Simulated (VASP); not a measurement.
Set up this calculation in VASP 6.6.1, as the native input.

- Task: single point
- Functional: PBEsol
- Potentials or basis: VASP PAW PBE potentials, release 64 (Cm, Fe_sv, Si)
- Cutoff: 600 eV
- k mesh: 10 × 10 × 8
- Occupations: gaussian, width 0.05 eV
- Spin: collinear spin, ferrimagnetic start
- Starting moments: [7.24, -1.28, 0.0] μB
- Dipole correction: no
- Further INCAR settings: ALGO = Normal; EDIFF = 1e-06; NBANDS = 30

The structure of CmFeSi lies in POSCAR:

```
CmFeSi
1.0
    4.0125073004      0.0000000000      0.0000000000
   -2.0062536502      3.4749332550      0.0000000000
    0.0000000000      0.0000000000      3.7781945303
Cm Fe Si
1 1 1
Direct
    0.0000000000      0.0000000000      0.0000000000
    0.6666666667      0.3333333333      0.5000000000
    0.3333333333      0.6666666667      0.5000000000
```

These files were run (other wordings do the same):

INCAR

```
SYSTEM = CmFeSi
PREC     = Accurate       ! precision mode
ENCUT    = 600            ! plane-wave cutoff, eV
EDIFF    = 1E-6           ! SCF threshold, eV
ISMEAR   = 0              ! smearing method
SIGMA    = 0.05           ! smearing width, eV
LREAL    = .False.        ! projectors in reciprocal space
LASPH    = .True.         ! aspherical terms in the spheres
NELM     = 200            ! most SCF steps
ALGO     = Normal         ! electronic algorithm
ISIF     = 2              ! what is computed and relaxed
LWAVE    = .False.        ! write WAVECAR
LCHARG   = .False.        ! write CHGCAR
ISPIN    = 2              ! spin polarisation
MAGMOM   = 7.24 -1.28 0   ! initial moments
LORBIT   = 11             ! projections on sites
LMAXMIX  = 6              ! l up to which the mixer works
GGA      = PS             ! functional
NBANDS   = 30             ! bands
GGA_COMPAT= .False.
```

KPOINTS

```
regular mesh
0
Gamma
  10 10 8
  0 0 0
```

Potentials or basis: VASP PAW PBE potentials, release 64 (Cm, Fe_sv, Si).

Launch:

```bash
$ cat potpaw_PBE.64/Cm/POTCAR potpaw_PBE.64/Fe_sv/POTCAR potpaw_PBE.64/Si/POTCAR > POTCAR
$ mpirun -np 1 vasp_std > vasp.out
```

It gave:

```
Pressure                                              : -8.9 GPa
Net moment                                            : -0.89 μB per cell
Site moments                                          : Cm +0.35; Fe -1.29; Si +0.02 μB
Valence electrons inside the program's atomic spheres : Cm 16.34; Fe 13.82; Si 1.71
```

Caveat: the magnetic or orbital state may not be the lowest; the cell stands under tension; the PAW data sets were made with another functional, which shifts forces and pressure a little.

Run time: 12 min on 1 thread of Intel(R) Xeon(R) Platinum 8259CL CPU @ 2.50GHz (Skylake/Cascade Lake), on a shared host, peak memory 0.4 GiB.
